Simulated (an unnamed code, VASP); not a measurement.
WSe2: VASP beside the unnamed code

The input INCAR:

```
ALGO     = Normal         # electronic algorithm
EDIFF    = 1E-7           # SCF threshold, eV
ENCUT    = 520            # plane-wave cutoff, eV
ISIF     = 2              # what is computed and relaxed
ISMEAR   = 0              # smearing method
LASPH    = T              # aspherical terms in the spheres
LCHARG   = F              # write CHGCAR
LREAL    = F              # projectors in reciprocal space
LWAVE    = F              # write WAVECAR
NBANDS   = 35             # bands
NELM     = 100            # most SCF steps
PREC     = Accurate       # precision mode
SIGMA    = 0.05           # smearing width, eV
```

Contents of KPOINTS:

```
k-points
0
Gamma
  9 9 2
```

Contents of POSCAR:

```
WSe2
1.0
    3.2486079436      0.0000000000      0.0000000000
   -1.6243039718      2.8133770061      0.0000000000
    0.0000000000      0.0000000000     23.6283233151
W Se
2 4
Direct
    0.6163552595      0.3333333333      0.1354666708
    0.3940862818      0.6666666667      0.8645333292
    0.2594555358      0.6666666667      0.2058884835
    0.7263819995      0.3333333333      0.9351101390
    0.2616358081      0.6666666667      0.0648898610
    0.7282193420      0.3333333333      0.7941115165
```

Input for the unnamed code:

```yaml
crystal:
  lattice:
    - [3.2486079436, 0.0, 0.0]
    - [-1.6243039718, 2.8133770061, 0.0]
    - [0.0, 0.0, 23.6283233151]
  atoms:
    - { symbol: W, position: [0.6163552595, 0.3333333333, 0.1354666708] }
    - { symbol: W, position: [0.3940862818, 0.6666666667, 0.8645333292] }
    - { symbol: Se, position: [0.2594555358, 0.6666666667, 0.2058884835] }
    - { symbol: Se, position: [0.7263819995, 0.3333333333, 0.935110139] }
    - { symbol: Se, position: [0.2616358081, 0.6666666667, 0.064889861] }
    - { symbol: Se, position: [0.728219342, 0.3333333333, 0.7941115165] }
basis:
  ecutwfc: 420
kpoints:
  mp_grid: { grid: [9, 9, 2] }
hamiltonian:
  xc: lda
  pseudopotentials: { kind: paw, paw: { folder: soft_1 } }
scf:
  occupations: { method: gaussian, width: 0.05 }
output:
  forces: true
  stress: true
  eigenvalues: true
```

Change from the starting cell: mode 4 frozen in at -0.200 Å and mode 11 at +0.040 Å (largest displacements).

Alike in both runs: task single point; functional LDA; k mesh 9 × 9 × 2; occupations gaussian, width 0.05 eV; no spin polarisation.

```csv
,VASP,unnamed code
version,VASP 6.6.1,unnamed code
potentials or method,"VASP PAW LDA potentials, release 64 (W_sv, Se)","scalar-relativistic, plane waves, PAW"
plane-wave cutoff (eV),520,420
valence electrons in the cell,52,92
```

VASP gave:

| Property | Result |
| --- | --- |
| gap on the k mesh at the Fermi level (eV) | 1.31 |
| least direct gap on the mesh (eV) | 1.68 |
| rms of the force components (eV/Å) | 0.414 |

Which values does the unnamed code return?

gap on the k mesh at the Fermi level (eV): 1.32; least direct gap on the mesh (eV): 1.68; rms of the force components (eV/Å): 0.407.

The unnamed code warns that its potentials were made for another functional, while VASP's fit it. LDA's correlation is that of Perdew and Zunger in VASP and of Perdew and Wang (1992) in the unnamed code. Atom by atom the forces differ by 0.049 eV/Å (rms over components). VASP's potentials hold 52 valence electrons a cell and the unnamed code's 92, so a difference there can come from the potentials and not from the codes.

Spin-orbit coupling is off throughout.

Time and hardware:

- unnamed code: 92 s of wall time on 2 threads of an Arm Neoverse N1, started by `dft run input.yaml --threads 2 --pin off --max-ram 4096MiB --backend cpu --events-out ev --progress --plain --runs-dir out`.

Each time is that of a single run on a host shared with other jobs, which can slow it. A time includes anything else that the run computed. The unnamed code was a development build.
